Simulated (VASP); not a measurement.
# InAs (zincblende type) (F-43m) in VASP: notebook

Aim: see how the results for InAs (zincblende type) move with the level of theory and the settings. Levels: PBE, r2SCAN. Tasks: single point.

All numbers are computed with VASP 6.6.1; they aren't measurements. Logs are shortened: lines on timing, memory, paths and dates and some standing lists are left out, and cuts for length are marked.

### Step 1. The cell of the first run

The structure is cubic, space group F-43m (No. 216). The conventional cell has a = 6.187 Å, b = 6.187 Å, c = 6.187 Å, α = 90.00°, β = 90.00°, γ = 90.00°. In (site symmetry -43m) has 4 As at 2.68 Å within 3.5 Å. Within 3.5 Å of As (site symmetry -43m) lie 4 In at 2.68 Å.

### Step 2. Single point, PBE (29.60 Å³/atom)

File INCAR:

```
ALGO     = Normal         # electronic algorithm
EDIFF    = 1E-6           # SCF threshold, eV
ENCUT    = 500            # plane-wave cutoff, eV
GGA      = PE             # functional
GGA_COMPAT= False        
ISIF     = 2              # what is computed and relaxed
ISMEAR   = -1             # smearing method
LASPH    = True           # aspherical terms in the spheres
LCHARG   = False          # write CHGCAR
LREAL    = False          # projectors in reciprocal space
LWAVE    = False          # write WAVECAR
NBANDS   = 16             # bands
NELM     = 120            # most SCF steps
PREC     = Accurate       # precision mode
SIGMA    = 0.08           # smearing width, eV
```

File KPOINTS:

```
k-points
0
Gamma
  11 11 11
```

File POSCAR:

```
InAs
1.0
    0.0000000000      3.0933989628      3.0933989628
    3.0933989628      0.0000000000      3.0933989628
    3.0933989628      3.0933989628      0.0000000000
In As
1 1
Direct
    0.0000000000      0.0000000000      0.0000000000
    0.2500000000      0.2500000000      0.2500000000
```

Potentials or basis: VASP PAW PBE potentials, release 64 (In_d, As).

Command:

```console
$ cat potpaw_PBE.64/In_d/POTCAR potpaw_PBE.64/As/POTCAR > POTCAR
$ mpirun -np 1 vasp_std > vasp.out
```

OUTCAR:

```text
EDIFF = 1E-6
   ENCUT = 500
   GGA = PE
   ISIF = 2
   ISMEAR = -1
   LASPH = True
   LREAL = False
   NELM = 120
   PREC = Accurate

 ion  position               nearest neighbor table
   1  0.000  0.000  0.000-   2 2.68   2 2.68   2 2.68   2 2.68
   2  0.250  0.250  0.250-   1 2.68   1 2.68   1 2.68   1 2.68

  LATTYP: Found a face centered cubic cell.
 ALAT       =     6.1867979256

  Lattice vectors:

 A1 = (   0.0000000000,   3.0933989628,   3.0933989628)
 A2 = (   3.0933989628,   0.0000000000,   3.0933989628)
 A3 = (   3.0933989628,   3.0933989628,   0.0000000000)

Analysis of symmetry for initial positions (statically):
=====================================================================
 Subroutine PRICEL returns:
 Original cell was already a primitive cell.

 Routine SETGRP: Setting up the symmetry group for a
 face centered cubic supercell.

 Subroutine GETGRP returns: Found 24 space group operations
 (whereof 24 operations were pure point group operations)
 out of a pool of 48 trial point group operations.

The static configuration has the point symmetry T_d .

Analysis of symmetry for dynamics (positions and initial velocities):
=====================================================================
 Subroutine PRICEL returns:
 Original cell was already a primitive cell.

 Routine SETGRP: Setting up the symmetry group for a
 face centered cubic supercell.

 Subroutine GETGRP returns: Found 24 space group operations
 (whereof 24 operations were pure point group operations)
 out of a pool of 48 trial point group operations.

The dynamic configuration has the point symmetry T_d .

 Subroutine INISYM returns: Found 24 space group operations
 (whereof 24 operations are pure point group operations),
 and found     1 'primitive' translations

----------------------------------------------------------------------------------------

                                     Primitive cell

  volume of cell :      59.2022

  direct lattice vectors                    reciprocal lattice vectors
     0.000000000  3.093398963  3.093398963    -0.161634502  0.161634502  0.161634502
     3.093398963  0.000000000  3.093398963     0.161634502 -0.161634502  0.161634502
     3.093398963  3.093398963  0.000000000     0.161634502  0.161634502 -0.161634502

  length of vectors
     4.374726767  4.374726767  4.374726767     0.279959169  0.279959169  0.279959169

  position of ions in fractional coordinates (direct lattice)
     0.000000000  0.000000000  0.000000000
     0.250000000  0.250000000  0.250000000

  ion indices of the primitive-cell ions
   primitive index   ion index
                 1           1
                 2           2

----------------------------------------------------------------------------------------

 KPOINTS: k-points

Automatic generation of k-mesh.
 Grid dimensions read from file:
 generate k-points for:   11   11   11

 Generating k-lattice:

  Cartesian coordinates                     Fractional coordinates (reciprocal lattice)
    -0.014694046  0.014694046  0.014694046     0.090909091  0.000000000  0.000000000
     0.014694046 -0.014694046  0.014694046     0.000000000  0.090909091  0.000000000
     0.014694046  0.014694046 -0.014694046     0.000000000  0.000000000  0.090909091

  Length of vectors
     0.025450834  0.025450834  0.025450834

  Shift w.r.t. Gamma in fractional coordinates (k-lattice)
     0.000000000  0.000000000  0.000000000

 Subroutine IBZKPT returns following result:
 ===========================================

 Found     56 irreducible k-points:

 Following reciprocal coordinates:
            Coordinates               Weight
  0.000000  0.000000  0.000000      1.000000
  0.090909  0.000000  0.000000      8.000000
  0.181818  0.000000  0.000000      8.000000
  0.272727  0.000000  0.000000      8.000000
  0.363636  0.000000  0.000000      8.000000
  0.454545  0.000000  0.000000      8.000000
[... 16 lines left out ...]
 -0.272727  0.181818  0.000000     24.000000
 -0.181818  0.181818  0.000000     12.000000
 [... further k-points ...]
   k-points           NKPTS =     56   k-points in BZ     NKDIM =     56   number of bands    NBANDS=     16
   number of dos      NEDOS =    301   number of ions     NIONS =      2
   total plane-waves  NPLWV =  32768
   dimension x,y,z NGX =    32 NGY =   32 NGZ =   32
   dimension x,y,z NGXF=    64 NGYF=   64 NGZF=   64
   ions per type =               1   1
   NGX,Y,Z   is equivalent  to a cutoff of  12.16, 12.16, 12.16 a.u.
   NGXF,Y,Z  is equivalent  to a cutoff of  24.32, 24.32, 24.32 a.u.
 SYSTEM =  unknown system
   PREC   = accura    normal or accurate (medium, high low for compatibility)
   ISTART =      0    job   : 0-new  1-cont  2-samecut
   ICHARG =      2    charge: 1-file 2-atom 10-const
   ISPIN  =      1    spin polarized calculation?
   LNONCOLLINEAR =      F non collinear calculations
   LSORBIT =      F    spin-orbit coupling
   LASPH  =      T    aspherical Exc in radial PAW
   ENCUT  =  500.0 eV  36.75 Ry    6.06 a.u.   7.98  7.98  7.98*2*pi/ulx,y,z
   NELM   =    120;   NELMIN=  2; NELMDL= -5     # of ELM steps
   EDIFF  = 0.1E-05   stopping-criterion for ELM
   LREAL  =      F    real-space projection
   EDIFFG = 0.1E-04   stopping-criterion for IOM
   NSW    =      0    number of steps for IOM
   IBRION =     -1    ionic relax: 0-MD 1-quasi-New 2-CG
   NFREE  =      0    steps in history (QN), initial steepest desc. (CG)
   ISIF   =      2    stress and relaxation
   ISYM   =      2    0-nonsym 1-usesym 2-fastsym
   POTIM  = 0.5000    time-step for ionic-motion
   TEBEG  =    0.0;   TEEND  =   0.0 temperature during run
   PSTRESS=    0.0 pullay stress
   NELECT =      18.0000    total number of electrons
   NUPDOWN=      -1.0000    fix difference up-down
   EMIN   =  10.00;   EMAX   =-10.00  energy-range for DOS
   EFERMI =   0.00;   METHOD = LEGACY
   ISMEAR =    -1;   SIGMA  =   0.08  broadening in eV -4-tet -1-fermi 0-gaus
   EFERMI_NEDOS =   21; number of points for ismear=-14 and -15
   IALGO  =     38    algorithm
   IMIX   =      4    mixing-type and parameters
     AMIX     =   0.40;   BMIX     =  1.00
     AMIX_MAG =   1.60;   BMIX_MAG =  1.00
  volume/ion in A,a.u.               =      29.60       199.76
  Fermi-wavevector in a.u.,A,eV,Ry     =   1.100829  2.080265 16.487863  1.211824
  Thomas-Fermi vector in A             =   2.237246
   LORBIT       =      0    0 simple, 1 ext, 2 COOP (PROOUT), +10 PAW based schemes
   GGA     = PE    functional components
   LHFCALC =     F    Hartree Fock is set to
   AEXX    =    0.0000 exact exchange contribution
   IVDW    =     0    specifies the selected vdW correction
   LEPSILON=     F    determine dielectric tensor
   LRPA    =     F    only Hartree local field effects (RPA)
 non-spin polarized calculation
  energy-cutoff  :      500.00
  volume of cell :       59.20
 maximum number of plane-waves:      1520
   NGX = 15   NGY = 15   NGZ = 15

 number of electron      18.0000010 magnetization

 Free energy of the ion-electron system (eV)
  ---------------------------------------------------
  ext. energy  EPLUGINS =         0.00000000
  ---------------------------------------------------
  free energy    TOTEN  =        -7.71987648 eV

  energy without entropy =       -7.71926856  energy(sigma->0) =       -7.71957252

 E-fermi :   4.0351     XC(G=0):  -8.7960

 val. band max:        3.8392625562   @ k =   0.0000   0.0000   0.0000
 cond. band min:       4.5208149195   @ k =   0.0909   0.0000   0.0000
 fundamental gap:      0.6815523633
 Fermi energy:         4.0350682260

 k-point     1 :       0.0000    0.0000    0.0000
  band No.  band energies     occupation
      1     -10.4274      2.00000
      2     -10.4274      2.00000
      3     -10.4274      2.00000
      4     -10.3276      2.00000
      5     -10.3276      2.00000
      6      -7.6014      2.00000
[... 8 lines left out ...]
     15      13.3442      0.00000
     16      13.3442      0.00000

 k-point     2 :       0.0909    0.0000    0.0000
  band No.  band energies     occupation
      1     -10.4353      2.00000
      2     -10.4249      2.00000
      3     -10.4249      2.00000
      4     -10.3277      2.00000
      5     -10.3277      2.00000
      6      -7.5256      2.00000
[... 8 lines left out ...]
     15      12.7683      0.00000
     16      12.7683      0.00000

 k-point     3 :       0.1818    0.0000    0.0000
  band No.  band energies     occupation
      1     -10.4561      2.00000
      2     -10.4185      2.00000
      3     -10.4185      2.00000
      4     -10.3275      2.00000
      5     -10.3275      2.00000
      6      -7.3083      2.00000
[... 8 lines left out ...]
     15      12.3032      0.00000
     16      12.3032      0.00000

 k-point     4 :       0.2727    0.0000    0.0000
  band No.  band energies     occupation
      1     -10.4821      2.00000
      2     -10.4112      2.00000
      3     -10.4112      2.00000
      4     -10.3261      2.00000
      5     -10.3261      2.00000
      6      -6.9842      2.00000
[... 8 lines left out ...]
     15      12.3814      0.00000
     16      12.3814      0.00000

 k-point     5 :       0.3636    0.0000    0.0000
  band No.  band energies     occupation
      1     -10.5051      2.00000
      2     -10.4056      2.00000
      3     -10.4056      2.00000
      4     -10.3237      2.00000
      5     -10.3237      2.00000
      6      -6.6270      2.00000
[... 8 lines left out ...]
     15      13.0516      0.00000
     16      13.0516      0.00000

 k-point     6 :       0.4545    0.0000    0.0000
  band No.  band energies     occupation
      1     -10.5183      2.00000
      2     -10.4029      2.00000
      3     -10.4029      2.00000
      4     -10.3216      2.00000
      5     -10.3216      2.00000
      6      -6.3719      2.00000
[... 8 lines left out ...]
     15      14.0556      0.00000
     16      14.0556      0.00000

 k-point     7 :       0.0909    0.0909    0.0000
  band No.  band energies     occupation
      1     -10.4407      2.00000
      2     -10.4225      2.00000
      3     -10.4225      2.00000
      4     -10.3294      2.00000
      5     -10.3262      2.00000
      6      -7.5004      2.00000
[... 8 lines left out ...]
     15      12.0713      0.00000
     16      13.4331      0.00000

 k-point     8 :       0.1818    0.0909    0.0000
  band No.  band energies     occupation
      1     -10.4579      2.00000
      2     -10.4173      2.00000
      3     -10.4161      2.00000
      4     -10.3310      2.00000
      5     -10.3248      2.00000
      6      -7.3302      2.00000
[... 8 lines left out ...]
     15      12.5747      0.00000
     16      13.1081      0.00000

 k-point     9 :       0.2727    0.0909    0.0000
  band No.  band energies     occupation
      1     -10.4810      2.00000
      2     -10.4111      2.00000
      3     -10.4085      2.00000
      4     -10.3313      2.00000
      5     -10.3232      2.00000
      6      -7.0404      2.00000
[... 8 lines left out ...]
     15      12.8091      0.00000
     16      13.0211      0.00000
[... 172 lines left out ...]
 k-point    19 :       0.3636    0.1818    0.0000
  band No.  band energies     occupation
      1     -10.5134      2.00000
      2     -10.3978      2.00000
      3     -10.3943      2.00000
      4     -10.3373      2.00000
      5     -10.3184      2.00000
      6      -6.6447      2.00000
[... 8 lines left out ...]
     15      13.8882      0.00000
     16      14.0551      0.00000

 k-point    20 :       0.4545    0.1818    0.0000
  band No.  band energies     occupation
      1     -10.5263      2.00000
      2     -10.3960      2.00000
      3     -10.3907      2.00000
      4     -10.3343      2.00000
      5     -10.3182      2.00000
      6      -6.3312      2.00000
[... 8 lines left out ...]
     15      14.0566      0.00000
     16      14.6665      0.00000

 k-point    21 :      -0.4545    0.1818    0.0000
  band No.  band energies     occupation
      1     -10.5305      2.00000
      2     -10.3962      2.00000
      3     -10.3906      2.00000
      4     -10.3298      2.00000
      5     -10.3207      2.00000
      6      -6.1683      2.00000
[... 8 lines left out ...]
     15      13.8742      0.00000
     16      13.9757      0.00000

 k-point    22 :      -0.3636    0.1818    0.0000
  band No.  band energies     occupation
      1     -10.5249      2.00000
      2     -10.3975      2.00000
      3     -10.3937      2.00000
      4     -10.3259      2.00000
      5     -10.3251      2.00000
      6      -6.2598      2.00000
[... 8 lines left out ...]
     15      12.7139      0.00000
     16      14.0630      0.00000

 k-point    23 :      -0.2727    0.1818    0.0000
  band No.  band energies     occupation
      1     -10.5107      2.00000
      2     -10.4001      2.00000
      3     -10.4000      2.00000
      4     -10.3292      2.00000
      5     -10.3239      2.00000
      6      -6.5438      2.00000
[... 8 lines left out ...]
     15      13.3475      0.00000
     16      14.6048      0.00000

 k-point    24 :      -0.1818    0.1818    0.0000
  band No.  band energies     occupation
      1     -10.4912      2.00000
      2     -10.4083      2.00000
      3     -10.4046      2.00000
      4     -10.3308      2.00000
      5     -10.3238      2.00000
      6      -6.8751      2.00000
[... 8 lines left out ...]
     15      13.0534      0.00000
     16      13.8448      0.00000

 [... further k-points ...]

------------------------ aborting loop because EDIFF is reached ----------------------------------------

  FORCE on cell =-STRESS in cart. coord.  units (eV):
  Direction    XX          YY          ZZ          XY          YZ          ZX
  --------------------------------------------------------------------------------------
  -------------------------------------------------------------------------------------
  Total        0.0141708      0.0141708      0.0141708      0.0000000     -0.0000000      0.0000000
  in kB        0.3835015      0.3835015      0.3835015      0.0000000     -0.0000000      0.0000000
  external PRESSURE =       0.3835015 kB  Pullay stress =       0.0000000 kB

 VOLUME and BASIS-vectors are now :
 -----------------------------------------------------------------------------
  energy-cutoff  :      500.00
  volume of cell :       59.20
      direct lattice vectors                 reciprocal lattice vectors
     0.000000000  3.093398963  3.093398963    -0.161634502  0.161634502  0.161634502
     3.093398963  0.000000000  3.093398963     0.161634502 -0.161634502  0.161634502
     3.093398963  3.093398963  0.000000000     0.161634502  0.161634502 -0.161634502

 POSITION                                       TOTAL-FORCE (eV/Angst)
 -----------------------------------------------------------------------------------
      0.00000      0.00000      0.00000         0.000000      0.000000      0.000000
      1.54670      1.54670      1.54670        -0.000000     -0.000000     -0.000000
 -----------------------------------------------------------------------------------
    total drift:                               -0.000000     -0.000000      0.000000

  FREE ENERGIE OF THE ION-ELECTRON SYSTEM (eV)
  ---------------------------------------------------
  free  energy   TOTEN  =        -7.7198764797 eV

  energy  without entropy=       -7.7192685640  energy(sigma->0) =       -7.71957252
```

Run time: 30 s. Hardware: 1 thread of Intel Xeon (Emerald Rapids), shared host; peak memory 0.21 GiB.

What came out:

```yaml
Free_energy: -7.7199 eV
Pressure: 0.0 GPa
Band_gap_on_the_k_mesh: zero (filled and empty bands touch)
```

Levels at points of the mesh, in eV from the Fermi level:
| k point | band 6 | band 7 | band 8 | band 9 | band 10 | band 11 | band 12 | band 13 |
| --- | --- | --- | --- | --- | --- | --- | --- | --- |
| (0.00, 0.00, 0.00) | -11.64 | -0.74 | -0.20 | -0.20 | -0.20 | 3.68 | 3.68 | 3.68 |

Caveat: semilocal functionals underestimate gaps, and a narrow one can read as zero; spin-orbit coupling is left out, which moves the levels of the heavy elements.

### Step 3. Single point, r2SCAN

POSCAR is that of step 2.

File INCAR.step1:

```
SYSTEM = InAs
  PREC = Accurate
  ENCUT = 550
  ISMEAR = -1
  SIGMA = 0.08
  LREAL = .False.
  LASPH = .True.
  NELM = 120
  NBANDS = 16
  GGA = PE
  ALGO = Normal
  EDIFF = 1E-5
  LWAVE = .True.
  LCHARG = .False.
  GGA_COMPAT = .False.
```

File INCAR.step2:

```
SYSTEM = InAs
  PREC = Accurate
  ENCUT = 550
  EDIFF = 1E-6
  ISMEAR = -1
  SIGMA = 0.08
  LREAL = .False.
  LASPH = .True.
  NELM = 120
  ALGO = Normal
  ISIF = 2
  LWAVE = .False.
  LCHARG = .True.
  METAGGA = R2SCAN
  LMIXTAU = .True.
  LELF = .True.
  LVHAR = .True.
  NBANDS = 16
  ISTART = 1
  GGA_COMPAT = .False.
```

File KPOINTS:

```
Automatic mesh
0
Gamma
  11 11 11
  0 0 0
```

Potentials or basis: VASP PAW PBE potentials, release 64 (In_d, As).

Command:

```console
$ cat potpaw_PBE.64/In_d/POTCAR potpaw_PBE.64/As/POTCAR > POTCAR
$ cp INCAR.step1 INCAR
$ mpirun -np 1 vasp_std > vasp.out
$ cp INCAR.step2 INCAR
$ mpirun -np 1 vasp_std > vasp.out
```

Run time: 3.8 min. Hardware: 1 thread of Intel Xeon 8481C, shared host; peak memory 0.25 GiB.

It converged, with:

| Item | Value |
| --- | --- |
| Free energy | -38.0489 eV |
| Pressure | -2.0 GPa |
| Band gap on the k mesh | zero (filled and empty bands touch) |

Levels at points of the mesh, in eV from the Fermi level:
```csv
k point,band 6,band 7,band 8,band 9,band 10,band 11,band 12,band 13
"(0.00, 0.00, 0.00)",-12.06,-0.32,-0.20,-0.20,-0.20,4.04,4.04,4.04
```

Caveat: semilocal functionals underestimate gaps, and a narrow one can read as zero; the PAW data sets were made with another functional, which shifts forces and pressure a little; spin-orbit coupling is left out, which moves the levels of the heavy elements.

The gap in the log of VASP goes by the Fermi energy; the results here count the filled bands.